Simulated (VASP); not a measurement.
# Al3GaN4 (Pm) in VASP: further runs

Al3GaN4 is run at these levels: r2SCAN; tasks: single point.

All numbers are computed with VASP 6.6.1; they aren't measurements. Logs are shortened: lines on timing, memory, paths and dates and some standing lists are left out, and cuts for length are marked.

**1. The cell of the first run**

Symmetry: Pm, No. 6, monoclinic system. Conventional cell: a = 5.038 Å, b = 3.125 Å, c = 5.248 Å, α = 90.00°, β = 90.03°, γ = 90.00°. Within 2.5 Å of Al (site symmetry m) lie 4 N at 1.85 to 1.89 Å. Within 2.5 Å of Al (site symmetry m) lie 4 N at 1.87 to 1.88 Å. Al (site symmetry m) has 4 N at 1.87 to 1.89 Å within 2.5 Å. Ga (site symmetry m) has 4 N at 1.91 to 1.94 Å within 2.5 Å. Within 2.5 Å of N (site symmetry m) lie 3 Al at 1.87 Å and 1 Ga at 1.94 Å. N (site symmetry m) has 4 Al at 1.87 to 1.89 Å within 2.5 Å. Within 2.5 Å of N (site symmetry m) lie 2 Al at 1.85 to 1.88 Å and 2 Ga at 1.91 Å. N (site symmetry m) has 3 Al at 1.87 to 1.89 Å and 1 Ga at 1.92 Å within 2.5 Å.

**2. Single point, r2SCAN (strain along c alone, the other axes held: -3.0 %, then relaxed in part)**

Contents of POSCAR:

```
Al3GaN4
1.0
    5.0380821461      0.0000000000      0.0000900999
    0.0000000000      3.1249488270      0.0000000000
   -0.0031285167      0.0000000000      5.2480812294
Al Ga N
3 1 4
Direct
    0.4992533301      0.5000000000      0.1682337679
   -0.0005463214      0.5000000000      0.8341706170
   -0.0001465916      0.0000000000      0.3305357611
    0.4976102195      0.0000000000      0.6673543780
    0.1116045991      0.0000000000      0.6694394055
    0.1242230695      0.5000000000      0.1701885368
    0.6268523435      0.5000000000      0.8374636344
    0.6247483511      0.0000000000      0.3226148993
```

Contents of INCAR.step1:

```
SYSTEM = Al3GaN4
PREC = Accurate
ENCUT = 520
ISMEAR = 0
SIGMA = 0.02
LREAL = .FALSE.
LASPH = .TRUE.
NELM = 100
NBANDS = 31
GGA = PE
ALGO = Normal
EDIFF = 1E-4
LWAVE = .TRUE.
LCHARG = .FALSE.
```

Contents of INCAR.step2:

```
SYSTEM = Al3GaN4
PREC = Accurate
ENCUT = 520
EDIFF = 1E-6
ISMEAR = 0
SIGMA = 0.02
LREAL = .FALSE.
LASPH = .TRUE.
NELM = 100
ALGO = Normal
ISIF = 2
LWAVE = .FALSE.
LCHARG = .FALSE.
METAGGA = R2SCAN
LMIXTAU = .TRUE.
NBANDS = 31
ISTART = 1
```

Contents of KPOINTS:

```
Automatic mesh
0
G
  6 8 4
  0 0 0
```

Potentials or basis: VASP PAW PBE potentials, release 64 (Al, Ga_d, N).

Started as:

```bash
> cat potpaw_PBE.64/Al/POTCAR potpaw_PBE.64/Ga_d/POTCAR potpaw_PBE.64/N/POTCAR > POTCAR
> cp INCAR.step1 INCAR
> mpirun -np 1 vasp_std > vasp.out
> cp INCAR.step2 INCAR
> mpirun -np 1 vasp_std > vasp.out
```

OUTCAR:

```text
SYSTEM = Al3GaN4
   PREC = Accurate
   ENCUT = 520
   EDIFF = 1E-6
   ISMEAR = 0
   LREAL = .FALSE.
   LASPH = .TRUE.
   NELM = 100
   ISIF = 2
   METAGGA = R2SCAN
   ISTART = 1

 ion  position               nearest neighbor table
   1  0.499  0.500  0.168-   7 1.85   8 1.87   8 1.87   6 1.89   4 3.05   4 3.05   4 3.06   4 3.06
                             2 3.07   2 3.07   3 3.08   3 3.08   3 3.09   3 3.09
   2  0.999  0.500  0.834-   6 1.87   5 1.87   5 1.87   7 1.88   3 3.04   3 3.04   1 3.07   3 3.07
                             3 3.07   1 3.07   4 3.08   4 3.08   4 3.10   4 3.10
   3  1.000  0.000  0.331-   5 1.87   6 1.88   6 1.88   8 1.89   2 3.04   2 3.04   4 3.07   2 3.07
                             2 3.07   1 3.08   1 3.08   1 3.09   1 3.09   4 3.09
   4  0.498  0.000  0.667-   7 1.91   7 1.91   8 1.92   5 1.94   1 3.05   1 3.05   1 3.06   1 3.06
                             3 3.07   2 3.08   2 3.08   3 3.09   2 3.10   2 3.10
   5  0.112  0.000  0.669-   3 1.87   2 1.87   2 1.87   4 1.94
   6  0.124  0.500  0.170-   2 1.87   3 1.88   3 1.88   1 1.89
   7  0.627  0.500  0.837-   1 1.85   2 1.88   4 1.91   4 1.91
   8  0.625  0.000  0.323-   1 1.87   1 1.87   3 1.89   4 1.92

  LATTYP: Found a simple monoclinic cell.
 ALAT       =     5.0380821469
 B/A-ratio  =     0.6202655566
 C/A-ratio  =     1.0416825309
 COS(beta)  =    -0.0005782419

  Lattice vectors:

 A1 = (   5.0380821461,   0.0000000000,   0.0000900999)
 A2 = (   0.0000000000,   3.1249488270,   0.0000000000)
 A3 = (  -0.0031285167,   0.0000000000,   5.2480812294)

Analysis of symmetry for initial positions (statically):
=====================================================================
 Subroutine PRICEL returns:
 Original cell was already a primitive cell.

 Routine SETGRP: Setting up the symmetry group for a
 simple monoclinic supercell.

 Subroutine GETGRP returns: Found  2 space group operations
 (whereof  2 operations were pure point group operations)
 out of a pool of  4 trial point group operations.

The static configuration has the point symmetry C_1h.

Analysis of symmetry for dynamics (positions and initial velocities):
=====================================================================
 Subroutine PRICEL returns:
 Original cell was already a primitive cell.

 Routine SETGRP: Setting up the symmetry group for a
 simple monoclinic supercell.

 Subroutine GETGRP returns: Found  2 space group operations
 (whereof  2 operations were pure point group operations)
 out of a pool of  4 trial point group operations.

The dynamic configuration has the point symmetry C_1h.

 Subroutine INISYM returns: Found  2 space group operations
 (whereof  2 operations are pure point group operations),
 and found     1 'primitive' translations

----------------------------------------------------------------------------------------

                                     Primitive cell

  volume of cell :      82.6245

  direct lattice vectors                    reciprocal lattice vectors
     5.038082146  0.000000000  0.000090100     0.198488226  0.000000000  0.000118324
     0.000000000  3.124948827  0.000000000     0.000000000  0.320005240  0.000000000
    -0.003128517  0.000000000  5.248081229    -0.000003408  0.000000000  0.190545829

  length of vectors
     5.038082147  3.124948827  5.248082162     0.198488262  0.320005240  0.190545829

  position of ions in fractional coordinates (direct lattice)
     0.499253330  0.500000000  0.168233768
     0.999453679  0.500000000  0.834170617
     0.999853408  0.000000000  0.330535761
     0.497610219  0.000000000  0.667354378
     0.111604599  0.000000000  0.669439406
     0.124223069  0.500000000  0.170188537
     0.626852343  0.500000000  0.837463634
     0.624748351  0.000000000  0.322614899

  ion indices of the primitive-cell ions
   primitive index   ion index
                 1           1
                 2           2
                 3           3
                 4           4
                 5           5
                 6           6
                 7           7
                 8           8

----------------------------------------------------------------------------------------

 KPOINTS: Automatic mesh

Automatic generation of k-mesh.
 Grid dimensions read from file:
 generate k-points for:    6    8    4

 Generating k-lattice:

  Cartesian coordinates                     Fractional coordinates (reciprocal lattice)
     0.033081371  0.000000000  0.000019721     0.166666667  0.000000000  0.000000000
     0.000000000  0.040000655  0.000000000     0.000000000  0.125000000  0.000000000
    -0.000000852  0.000000000  0.047636457     0.000000000  0.000000000  0.250000000

  Length of vectors
     0.033081377  0.040000655  0.047636457

  Shift w.r.t. Gamma in fractional coordinates (k-lattice)
     0.000000000  0.000000000  0.000000000

 Subroutine IBZKPT returns following result:
 ===========================================

 Found     70 irreducible k-points:

 Following reciprocal coordinates:
            Coordinates               Weight
  0.000000  0.000000  0.000000      1.000000
  0.166667  0.000000  0.000000      2.000000
  0.333333  0.000000  0.000000      2.000000
  0.500000  0.000000  0.000000      1.000000
  0.000000  0.125000  0.000000      2.000000
  0.166667  0.125000  0.000000      4.000000
[... 16 lines left out ...]
  0.333333  0.000000  0.250000      2.000000
  0.500000  0.000000  0.250000      2.000000
 [... further k-points ...]
   k-points           NKPTS =     70   k-points in BZ     NKDIM =     70   number of bands    NBANDS=     31
   number of dos      NEDOS =    301   number of ions     NIONS =      8
   total plane-waves  NPLWV =  38400
   dimension x,y,z NGX =    40 NGY =   24 NGZ =   40
   dimension x,y,z NGXF=    80 NGYF=   48 NGZF=   80
   ions per type =               3   1   4
   NGX,Y,Z   is equivalent  to a cutoff of  13.20, 12.77, 12.67 a.u.
   NGXF,Y,Z  is equivalent  to a cutoff of  26.40, 25.54, 25.34 a.u.
 SYSTEM =  Al3GaN4
   PREC   = accura    normal or accurate (medium, high low for compatibility)
   ISTART =      1    job   : 0-new  1-cont  2-samecut
   ICHARG =      0    charge: 1-file 2-atom 10-const
   ISPIN  =      1    spin polarized calculation?
   LNONCOLLINEAR =      F non collinear calculations
   LSORBIT =      F    spin-orbit coupling
   LASPH  =      T    aspherical Exc in radial PAW
   ENCUT  =  520.0 eV  38.22 Ry    6.18 a.u.   9.37  5.81  9.76*2*pi/ulx,y,z
   NELM   =    100;   NELMIN=  2; NELMDL=  0     # of ELM steps
   EDIFF  = 0.1E-05   stopping-criterion for ELM
   LREAL  =      F    real-space projection
   EDIFFG = 0.1E-04   stopping-criterion for IOM
   NSW    =      0    number of steps for IOM
   IBRION =     -1    ionic relax: 0-MD 1-quasi-New 2-CG
   NFREE  =      0    steps in history (QN), initial steepest desc. (CG)
   ISIF   =      2    stress and relaxation
   ISYM   =      2    0-nonsym 1-usesym 2-fastsym
   POTIM  = 0.5000    time-step for ionic-motion
   TEBEG  =    0.0;   TEEND  =   0.0 temperature during run
   PSTRESS=    0.0 pullay stress
   NELECT =      42.0000    total number of electrons
   NUPDOWN=      -1.0000    fix difference up-down
   EMIN   =  10.00;   EMAX   =-10.00  energy-range for DOS
   EFERMI =   0.00;   METHOD = LEGACY
   ISMEAR =     0;   SIGMA  =   0.02  broadening in eV -4-tet -1-fermi 0-gaus
   EFERMI_NEDOS =   21; number of points for ismear=-14 and -15
   IALGO  =     38    algorithm
   IMIX   =      4    mixing-type and parameters
     AMIX     =   0.40;   BMIX     =  1.00
     AMIX_MAG =   1.60;   BMIX_MAG =  1.00
  volume/ion in A,a.u.               =      10.33        69.70
  Fermi-wavevector in a.u.,A,eV,Ry     =   1.306537  2.468997 23.225672  1.707039
  Thomas-Fermi vector in A             =   2.437332
   LORBIT       =      0    0 simple, 1 ext, 2 COOP (PROOUT), +10 PAW based schemes
   METAGGA = R2SCAN    functional components
   LHFCALC =     F    Hartree Fock is set to
   AEXX    =    0.0000 exact exchange contribution
   IVDW    =     0    specifies the selected vdW correction
   LEPSILON=     F    determine dielectric tensor
   LRPA    =     F    only Hartree local field effects (RPA)
 non-spin polarized calculation
 Gauss-broadening in eV      SIGMA  =   0.02
  energy-cutoff  :      520.00
  volume of cell :       82.62
 maximum number of plane-waves:      2246
 NGX is ok and might be reduce to    40

 number of electron      41.9999999 magnetization

 Free energy of the ion-electron system (eV)
  ---------------------------------------------------
  ext. energy  EPLUGINS =         0.00000000
  ---------------------------------------------------
  free energy    TOTEN  =       -79.45944597 eV

  energy without entropy =      -79.45944597  energy(sigma->0) =      -79.45944597

 E-fermi :   6.1900     XC(G=0): -11.9010

 val. band max:        6.0196320731   @ k =   0.0000   0.0000   0.0000
 cond. band min:      10.3500008903   @ k =   0.0000   0.0000   0.0000
 fundamental gap:      4.3303688172
 Fermi energy:         6.1900101248

 k-point     1 :       0.0000    0.0000    0.0000
  band No.  band energies     occupation
      1     -10.4028      2.00000
      2      -8.8129      2.00000
      3      -8.7867      2.00000
      4      -7.9336      2.00000
      5      -7.2096      2.00000
      6      -7.0875      2.00000
[... 23 lines left out ...]
     30      17.9591      0.00000
     31      18.5809      0.00000

 k-point     2 :       0.1667    0.0000    0.0000
  band No.  band energies     occupation
      1     -10.3033      2.00000
      2      -8.8906      2.00000
      3      -8.7666      2.00000
      4      -7.9825      2.00000
      5      -7.2098      2.00000
      6      -7.0904      2.00000
[... 740 lines left out ...]
 k-point    24 :       0.5000    0.0000    0.2500
  band No.  band energies     occupation
      1      -9.5790      2.00000
      2      -9.2940      2.00000
      3      -8.8064      2.00000
      4      -8.2885      2.00000
      5      -7.2110      2.00000
      6      -7.0931      2.00000
[... 23 lines left out ...]
     30      18.1241      0.00000
     31      18.3333      0.00000

 [... further k-points ...]

------------------------ aborting loop because EDIFF is reached ----------------------------------------

  FORCE on cell =-STRESS in cart. coord.  units (eV):
  Direction    XX          YY          ZZ          XY          YZ          ZX
  --------------------------------------------------------------------------------------
  -------------------------------------------------------------------------------------
  Total        1.6712194      2.4355095      6.4116733      0.0000000      0.0000000      0.0120331
  in kB       32.4067398     47.2271467    124.3292345      0.0000000      0.0000000      0.2333353
  external PRESSURE =      67.9877070 kB  Pullay stress =       0.0000000 kB

 VOLUME and BASIS-vectors are now :
 -----------------------------------------------------------------------------
  energy-cutoff  :      520.00
  volume of cell :       82.62
      direct lattice vectors                 reciprocal lattice vectors
     5.038082146  0.000000000  0.000090100     0.198488226  0.000000000  0.000118324
     0.000000000  3.124948827  0.000000000     0.000000000  0.320005240  0.000000000
    -0.003128517  0.000000000  5.248081229    -0.000003408  0.000000000  0.190545829

 POSITION                                       TOTAL-FORCE (eV/Angst)
 -----------------------------------------------------------------------------------
      2.51475      1.56247      0.88295         0.001659      0.000000      0.000472
      5.03272      1.56247      4.37789        -0.004594      0.000000      0.001936
      5.03631      0.00000      1.73477        -0.002017      0.000000     -0.001992
      2.50491      0.00000      3.50237         0.000703      0.000000     -0.005388
      0.56018      0.00000      3.51328        -0.074977      0.000000      0.002655
      0.62531      1.56247      0.89317         0.000658      0.000000      0.002216
      3.15551      1.56247      4.39513         0.054338      0.000000      0.076091
      3.14652      0.00000      1.69317         0.024230      0.000000     -0.075990
 -----------------------------------------------------------------------------------
    total drift:                                0.055284     -0.000000     -0.007125

  FREE ENERGIE OF THE ION-ELECTRON SYSTEM (eV)
  ---------------------------------------------------
  free  energy   TOTEN  =       -79.4594459716 eV

  energy  without entropy=      -79.4594459716  energy(sigma->0) =      -79.45944597
```

It took 14 min on 1 thread of Intel Xeon 8259CL, shared host; peak memory 0.31 GiB.

What came out:

```
Free energy            : -79.4594 eV
Pressure               : 6.8 GPa
Largest force          : 0.094 eV/Å
Band gap on the k mesh : 4.33 eV
```

Forces on the atoms (eV/Å):
```
Al   0.002  0.000  0.000
Al  -0.005  0.000  0.002
Al  -0.002  0.000 -0.002
Ga   0.001  0.000 -0.005
N   -0.075  0.000  0.003
N    0.001  0.000  0.002
N    0.054  0.000  0.076
N    0.024  0.000 -0.076
```

Caveat: the cell differs from its parent crystal (strain along c alone, the other axes held: -3.0 %, then relaxed in part); the stress differs along the axes, from 3 to 12 GPa; the PAW data sets were made with another functional, which shifts forces and pressure a little. A k mesh can miss the band edges.

**3. Single point, r2SCAN**

POSCAR is that of step 2.

Contents of INCAR.step1:

```
ALGO = Normal
EDIFF = 1E-4
ENCUT = 520
GGA = PE
ISMEAR = 0
LASPH = True
LCHARG = False
LREAL = False
LWAVE = True
NBANDS = 31
NELM = 60
PREC = Accurate
SIGMA = 0.02
```

Contents of INCAR.step2:

```
ALGO = Normal
EDIFF = 1E-7
ENCUT = 520
ISIF = 2
ISMEAR = 0
ISTART = 1
LASPH = True
LCHARG = False
LMIXTAU = True
LREAL = False
LWAVE = False
METAGGA = R2SCAN
NBANDS = 31
NELM = 60
PREC = Accurate
SIGMA = 0.02
```

Contents of KPOINTS:

```
k-points
0
Gamma
  6 8 4
```

Potentials or basis: VASP PAW PBE potentials, release 64 (Al, Ga_d, N).

Started as:

```bash
> cat potpaw_PBE.64/Al/POTCAR potpaw_PBE.64/Ga_d/POTCAR potpaw_PBE.64/N/POTCAR > POTCAR
> cp INCAR.step1 INCAR
> mpirun -np 1 vasp_std > vasp.out
> cp INCAR.step2 INCAR
> mpirun -np 1 vasp_std > vasp.out
```

Run time: 19 min. Hardware: 1 thread of Intel Xeon 8259CL, shared host; peak memory 0.31 GiB.

Results (log left out):

```yaml
Free_energy: -79.4594 eV
Pressure: 6.8 GPa
Largest_force: 0.093 eV/Å
Band_gap_on_the_k_mesh: 4.33 eV
```

Forces on the atoms (eV/Å):
```
Al   0.002  0.000  0.001
Al  -0.005  0.000  0.002
Al  -0.002  0.000 -0.002
Ga   0.001  0.000 -0.005
N   -0.075  0.000  0.003
N    0.001  0.000  0.002
N    0.054  0.000  0.076
N    0.024  0.000 -0.076
```

Stress tensor (GPa, compression positive):
```
 3.25  0.00  0.02
 0.00  4.73  0.00
 0.02  0.00 12.44
```

Levels at points of the mesh, in eV from the valence-band top:
| k point | band 17 | band 18 | band 19 | band 20 | band 21 | band 22 | band 23 | band 24 | band 25 | band 26 |
| --- | --- | --- | --- | --- | --- | --- | --- | --- | --- | --- |
| (0.00, 0.00, 0.00) | -0.98 | -0.78 | -0.17 | -0.11 | 0.00 | 4.33 | 6.06 | 6.40 | 7.11 | 8.48 |
| (0.50, 0.00, 0.00) | -1.47 | -0.84 | -0.60 | -0.36 | -0.19 | 5.52 | 5.88 | 6.60 | 7.10 | 9.39 |
| (0.00, 0.50, 0.00) | -2.99 | -2.04 | -1.93 | -1.68 | -1.65 | 6.30 | 6.30 | 8.59 | 8.67 | 9.24 |
| (0.50, 0.50, 0.00) | -3.06 | -1.38 | -1.35 | -1.35 | -1.06 | 6.88 | 7.29 | 7.30 | 7.33 | 9.24 |
| (0.00, 0.00, 0.50) | -1.82 | -0.78 | -0.70 | -0.47 | -0.37 | 6.28 | 6.59 | 7.79 | 8.24 | 8.67 |
| (0.50, 0.00, 0.50) | -1.59 | -1.46 | -1.41 | -1.38 | -0.91 | 6.62 | 6.88 | 7.13 | 7.27 | 9.21 |
| (0.00, 0.50, 0.50) | -2.17 | -2.11 | -2.04 | -0.79 | -0.59 | 6.19 | 6.27 | 6.70 | 6.77 | 8.01 |
| (0.50, 0.50, 0.50) | -1.58 | -1.53 | -1.53 | -1.36 | -1.32 | 5.41 | 5.84 | 5.87 | 5.95 | 8.80 |

Caveat: the stress differs along the axes, from 3 to 12 GPa; the PAW data sets were made with another functional, which shifts forces and pressure a little. A k mesh can miss the band edges.

(Part 1 of 2 ends here.)
